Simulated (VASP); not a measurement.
# Rh (I4/mmm) in VASP: single point with r2SCAN

Aim: the single point of Rh with r2SCAN.

Everything below comes from runs of VASP 6.6.1. Logs are shortened: lines on timing, memory, paths and dates and some standing lists are left out, and cuts for length are marked.

### Step 1. The cell of the first run

The structure is tetragonal, space group I4/mmm (No. 139). Conventional cell: a = 2.770 Å, b = 2.770 Å, c = 3.689 Å, α = 90.00°, β = 90.00°, γ = 90.00°. Within 3.5 Å of Rh (site symmetry 4/mmm) lie 12 Rh at 2.69 to 2.77 Å.

### Step 2. Single point, r2SCAN (strain +0.030 along x and y, -0.030 along z)

The input, POSCAR:

```
Rh
1.0
    0.0000000000      1.9585965000      1.8445035000
    1.9585965000      0.0000000000      1.8445035000
    1.9585965000      1.9585965000      0.0000000000
Rh
1
Direct
    0.0000000000      0.0000000000      0.0000000000
```

The input, INCAR.step1:

```
PREC = Accurate
ENCUT = 520
ISMEAR = 0
SIGMA = 0.15
LREAL = F
LASPH = T
NELM = 80
NBANDS = 14
GGA = PE
ALGO = Normal
EDIFF = 1E-4
LWAVE = T
LCHARG = F
```

The input, INCAR.step2:

```
PREC = Accurate
ENCUT = 520
EDIFF = 1E-6
ISMEAR = 0
SIGMA = 0.15
LREAL = F
LASPH = T
NELM = 80
ALGO = Normal
ISIF = 2
LWAVE = F
LCHARG = T
METAGGA = R2SCAN
LMIXTAU = T
LELF = T
LVHAR = T
NBANDS = 14
ISTART = 1
```

The input, KPOINTS:

```
Automatic mesh
0
Gamma
  22 22 22
```

Potentials or basis: VASP PAW PBE potentials, release 64 (Rh_pv).

Run with:

```sh
> cat potpaw_PBE.64/Rh_pv/POTCAR > POTCAR
> cp INCAR.step1 INCAR
> mpirun -np 1 vasp_std > vasp.out
> cp INCAR.step2 INCAR
> mpirun -np 1 vasp_std > vasp.out
```

OUTCAR:

```text
PREC = Accurate
   ENCUT = 520
   EDIFF = 1E-6
   ISMEAR = 0
   LREAL = F
   LASPH = T
   NELM = 80
   ISIF = 2
   METAGGA = R2SCAN
   ISTART = 1

 ion  position               nearest neighbor table
   1  0.000  0.000  0.000-

  LATTYP: Found a body centered tetragonal cell.
 ALAT       =     2.7698737335
 C/A-ratio  =     1.3318321898

  Lattice vectors:

 A1 = (   0.0000000000,  -1.9585965000,  -1.8445035000)
 A2 = (   0.0000000000,   1.9585965000,  -1.8445035000)
 A3 = (   1.9585965000,   0.0000000000,   1.8445035000)

Analysis of symmetry for initial positions (statically):
=====================================================================
 Subroutine PRICEL returns:
 Original cell was already a primitive cell.

 Routine SETGRP: Setting up the symmetry group for a
 body centered tetragonal supercell.

 Subroutine GETGRP returns: Found 16 space group operations
 (whereof 16 operations were pure point group operations)
 out of a pool of 16 trial point group operations.

The static configuration has the point symmetry D_4h.

Analysis of symmetry for dynamics (positions and initial velocities):
=====================================================================
 Subroutine PRICEL returns:
 Original cell was already a primitive cell.

 Routine SETGRP: Setting up the symmetry group for a
 body centered tetragonal supercell.

 Subroutine GETGRP returns: Found 16 space group operations
 (whereof 16 operations were pure point group operations)
 out of a pool of 16 trial point group operations.

The dynamic configuration has the point symmetry D_4h.

 Subroutine INISYM returns: Found 16 space group operations
 (whereof 16 operations are pure point group operations),
 and found     1 'primitive' translations

----------------------------------------------------------------------------------------

                                     Primitive cell

  volume of cell :      14.1514

  direct lattice vectors                    reciprocal lattice vectors
     0.000000000  1.958596500  1.844503500    -0.255284843  0.255284843  0.271075658
     1.958596500  0.000000000  1.844503500     0.255284843 -0.255284843  0.271075658
     1.958596500  1.958596500  0.000000000     0.255284843  0.255284843 -0.271075658

  length of vectors
     2.690407666  2.690407666  2.769873734     0.451467291  0.451467291  0.451467291

  position of ions in fractional coordinates (direct lattice)
     0.000000000  0.000000000  0.000000000

  ion indices of the primitive-cell ions
   primitive index   ion index
                 1           1

----------------------------------------------------------------------------------------

 KPOINTS: Automatic mesh

Automatic generation of k-mesh.
 Grid dimensions read from file:
 generate k-points for:   22   22   22

 Generating k-lattice:

  Cartesian coordinates                     Fractional coordinates (reciprocal lattice)
    -0.011603856  0.011603856  0.012321621     0.045454545  0.000000000  0.000000000
     0.011603856 -0.011603856  0.012321621     0.000000000  0.045454545  0.000000000
     0.011603856  0.011603856 -0.012321621    -0.000000000 -0.000000000  0.045454545

  Length of vectors
     0.020521240  0.020521240  0.020521240

  Shift w.r.t. Gamma in fractional coordinates (k-lattice)
     0.000000000  0.000000000  0.000000000

 Subroutine IBZKPT returns following result:
 ===========================================

 Found    834 irreducible k-points:

 Following reciprocal coordinates:
            Coordinates               Weight
  0.000000  0.000000  0.000000      1.000000
  0.045455 -0.000000  0.000000      8.000000
  0.090909 -0.000000  0.000000      8.000000
  0.136364  0.000000  0.000000      8.000000
  0.181818 -0.000000  0.000000      8.000000
  0.227273 -0.000000  0.000000      8.000000
[... 16 lines left out ...]
  0.500000  0.045455  0.000000      8.000000
 -0.454545  0.045455  0.000000      8.000000
 [... further k-points ...]
   k-points           NKPTS =    834   k-points in BZ     NKDIM =    834   number of bands    NBANDS=     14
   number of dos      NEDOS =    301   number of ions     NIONS =      1
   total plane-waves  NPLWV =   9600
   dimension x,y,z NGX =    20 NGY =   20 NGZ =   24
   dimension x,y,z NGXF=    40 NGYF=   40 NGZF=   48
   ions per type =               1
   NGX,Y,Z   is equivalent  to a cutoff of  12.36, 12.36, 14.40 a.u.
   NGXF,Y,Z  is equivalent  to a cutoff of  24.72, 24.72, 28.81 a.u.
 SYSTEM =  unknown system
   PREC   = accura    normal or accurate (medium, high low for compatibility)
   ISTART =      1    job   : 0-new  1-cont  2-samecut
   ICHARG =      0    charge: 1-file 2-atom 10-const
   ISPIN  =      1    spin polarized calculation?
   LNONCOLLINEAR =      F non collinear calculations
   LSORBIT =      F    spin-orbit coupling
   LASPH  =      T    aspherical Exc in radial PAW
   ENCUT  =  520.0 eV  38.22 Ry    6.18 a.u.   5.00  5.00  5.15*2*pi/ulx,y,z
   NELM   =     80;   NELMIN=  2; NELMDL=  0     # of ELM steps
   EDIFF  = 0.1E-05   stopping-criterion for ELM
   LREAL  =      F    real-space projection
   EDIFFG = 0.1E-04   stopping-criterion for IOM
   NSW    =      0    number of steps for IOM
   IBRION =     -1    ionic relax: 0-MD 1-quasi-New 2-CG
   NFREE  =      0    steps in history (QN), initial steepest desc. (CG)
   ISIF   =      2    stress and relaxation
   ISYM   =      2    0-nonsym 1-usesym 2-fastsym
   POTIM  = 0.5000    time-step for ionic-motion
   TEBEG  =    0.0;   TEEND  =   0.0 temperature during run
   PSTRESS=    0.0 pullay stress
   NELECT =      15.0000    total number of electrons
   NUPDOWN=      -1.0000    fix difference up-down
   EMIN   =  10.00;   EMAX   =-10.00  energy-range for DOS
   EFERMI =   0.00;   METHOD = LEGACY
   ISMEAR =     0;   SIGMA  =   0.15  broadening in eV -4-tet -1-fermi 0-gaus
   EFERMI_NEDOS =   21; number of points for ismear=-14 and -15
   IALGO  =     38    algorithm
   IMIX   =      4    mixing-type and parameters
     AMIX     =   0.40;   BMIX     =  1.00
     AMIX_MAG =   1.60;   BMIX_MAG =  1.00
  volume/ion in A,a.u.               =      14.15        95.50
  Fermi-wavevector in a.u.,A,eV,Ry     =   1.669189  3.154309 37.908430  2.786191
  Thomas-Fermi vector in A             =   2.754905
   LORBIT       =      0    0 simple, 1 ext, 2 COOP (PROOUT), +10 PAW based schemes
   METAGGA = R2SCAN    functional components
   LHFCALC =     F    Hartree Fock is set to
   AEXX    =    0.0000 exact exchange contribution
   IVDW    =     0    specifies the selected vdW correction
   LEPSILON=     F    determine dielectric tensor
   LRPA    =     F    only Hartree local field effects (RPA)
 non-spin polarized calculation
 Gauss-broadening in eV      SIGMA  =   0.15
  energy-cutoff  :      520.00
  volume of cell :       14.15
 maximum number of plane-waves:       398
   NGX =  9   NGY =  9   NGZ = 11

 number of electron      15.0000001 magnetization

 Free energy of the ion-electron system (eV)
  ---------------------------------------------------
  ext. energy  EPLUGINS =         0.00000000
  ---------------------------------------------------
  free energy    TOTEN  =       -24.11353922 eV

  energy without entropy =      -24.09825177  energy(sigma->0) =      -24.10589550

 E-fermi :  11.1981     XC(G=0): -14.9878

 val. band max:       11.1959057299   @ k =   0.3636   0.0455   0.0000
 cond. band min:      11.2032132091   @ k =   0.3182   0.0455   0.2727
 fundamental gap:      0.0073074791
 Fermi energy:        11.1980910403

 k-point     1 :       0.0000    0.0000    0.0000
  band No.  band energies     occupation
      1     -36.5291      2.00000
      2     -36.5291      2.00000
      3     -36.4939      2.00000
      4       3.2516      2.00000
      5       7.9991      2.00000
      6       7.9991      2.00000
      7       8.6075      2.00000
      8       9.7974      2.00000
      9      10.5260      2.00000
     10      28.0104      0.00000
     11      28.6515      0.00000
     12      32.9161      0.00000
     13      32.9161      0.00000
     14      34.8310      0.00000

 k-point     2 :       0.0455   -0.0000    0.0000
  band No.  band energies     occupation
      1     -36.5400      2.00000
      2     -36.5318      2.00000
      3     -36.4995      2.00000
      4       3.3370      2.00000
      5       7.9902      2.00000
      6       8.0319      2.00000
      7       8.6108      2.00000
      8       9.7860      2.00000
      9      10.5021      2.00000
     10      28.1280      0.00000
     11      28.6516      0.00000
     12      32.6548      0.00000
     13      33.0347      0.00000
     14      34.6877      0.00000

 k-point     3 :       0.0909   -0.0000    0.0000
  band No.  band energies     occupation
      1     -36.5786      2.00000
      2     -36.5395      2.00000
      3     -36.5085      2.00000
      4       3.5859      2.00000
      5       7.9509      2.00000
      6       8.1189      2.00000
      7       8.6393      2.00000
      8       9.7647      2.00000
      9      10.4397      2.00000
     10      28.4523      0.00000
     11      28.6515      0.00000
     12      31.7874      0.00000
     13      33.3833      0.00000
     14      34.7407      0.00000
[... 324 lines left out ...]
 k-point    23 :       0.5000    0.0455    0.0000
  band No.  band energies     occupation
      1     -37.2261      2.00000
      2     -36.6625      2.00000
      3     -36.5846      2.00000
      4       5.1856      2.00000
      5       7.8102      2.00000
      6       8.3613      2.00000
      7      10.9345      1.98704
      8      11.9423      0.00000
      9      12.8391      0.00000
     10      20.0418      0.00000
     11      27.5538      0.00000
     12      28.6518      0.00000
     13      32.5218      0.00000
     14      33.6674      0.00000

 k-point    24 :      -0.4545    0.0455    0.0000
  band No.  band energies     occupation
      1     -37.2192      2.00000
      2     -36.6588      2.00000
      3     -36.5868      2.00000
      4       5.1959      2.00000
      5       7.8134      2.00000
      6       8.3651      2.00000
      7      10.9549      1.97812
      8      11.8366      0.00000
      9      12.7122      0.00000
     10      20.2372      0.00000
     11      27.5956      0.00000
     12      28.6517      0.00000
     13      32.8036      0.00000
     14      33.5102      0.00000

 [... further k-points ...]

------------------------ aborting loop because EDIFF is reached ----------------------------------------

  FORCE on cell =-STRESS in cart. coord.  units (eV):
  Direction    XX          YY          ZZ          XY          YZ          ZX
  --------------------------------------------------------------------------------------
  -------------------------------------------------------------------------------------
  Total       -0.9488013     -0.9488013      0.1727682      0.0000000      0.0000000     -0.0000000
  in kB     -107.4203131   -107.4203131     19.5602729      0.0000000      0.0000000     -0.0000000
  external PRESSURE =     -65.0934511 kB  Pullay stress =       0.0000000 kB

 VOLUME and BASIS-vectors are now :
 -----------------------------------------------------------------------------
  energy-cutoff  :      520.00
  volume of cell :       14.15
      direct lattice vectors                 reciprocal lattice vectors
     0.000000000  1.958596500  1.844503500    -0.255284843  0.255284843  0.271075658
     1.958596500  0.000000000  1.844503500     0.255284843 -0.255284843  0.271075658
     1.958596500  1.958596500  0.000000000     0.255284843  0.255284843 -0.271075658

 POSITION                                       TOTAL-FORCE (eV/Angst)
 -----------------------------------------------------------------------------------
      0.00000      0.00000      0.00000         0.000000      0.000000      0.000000
 -----------------------------------------------------------------------------------
    total drift:                                0.000000     -0.000000     -0.000000

  FREE ENERGIE OF THE ION-ELECTRON SYSTEM (eV)
  ---------------------------------------------------
  free  energy   TOTEN  =       -24.1135392228 eV

  energy  without entropy=      -24.0982517745  energy(sigma->0) =      -24.10589550
```

Run time: 3.6 min. Hardware: 1 thread of Intel Xeon 6975P-C (Granite Rapids), shared host; peak memory 0.26 GiB.

What came out:

| Item | Value |
| --- | --- |
| Free energy | -24.1135 eV |
| Pressure | -6.5 GPa |
| Band gap on the k mesh | zero (an odd number of electrons rules out a gap without spin polarisation) |

Stress tensor (GPa, compression positive):
```
-10.74   0.00   0.00
  0.00 -10.74   0.00
  0.00   0.00   1.96
```

Caveat: the cell differs from its parent crystal (strain +0.030 along x and y, -0.030 along z); the stress differs along the axes, from -11 to 2 GPa; the PAW data sets were made with another functional, which shifts forces and pressure a little.
